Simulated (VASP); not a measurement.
A run of VASP 6.6.1:

INCAR

```
  PREC = Accurate
  ENCUT = 600
  EDIFF = 1E-6
  ISMEAR = -1
  SIGMA = 0.02
  LREAL = F
  LASPH = T
  NELM = 60
  ALGO = Normal
  ISIF = 3
  LWAVE = F
  LCHARG = F
  LDIPOL = T
  IDIPOL = 3
  DIPOL = 0.5 0.5 0.299
  GGA = CA
  IBRION = 2
  NSW = 80
  EDIFFG = -0.005
```

KPOINTS

```
regular mesh
0
Gamma
  12 12 1
```

File POSCAR:

```
SnTeS
1.0
    3.8970911940      0.0000000000      0.0000000000
   -1.9485455970      3.3749799749      0.0000000000
    0.0000000000      0.0000000000     30.1487448496
Sn S Te
1 1 1
Direct
    0.0000000000      0.0000000000      0.3036964753
    0.3333333333      0.6666666667      0.3508359060
    0.6666666667      0.3333333333      0.2410272891
```

Potentials or basis: VASP PAW LDA potentials, release 64 (Sn_d, S, Te).

Launch:

```console
$ cat potpaw_LDA.64/Sn_d/POTCAR potpaw_LDA.64/S/POTCAR potpaw_LDA.64/Te/POTCAR > POTCAR
$ mpirun -np 1 vasp_std > vasp.out
```

Hardware: 1 thread of AMD EPYC 7R43 64-Core Processor (Zen 3), on a shared host.

Estimate the wall time of this run.

It took 34 min on 1 thread of AMD EPYC 7R43 64-Core Processor (Zen 3), with other jobs on the host, peak memory 0.56 GiB. Counts: scf iterations 96, k points 19, ion steps 7.
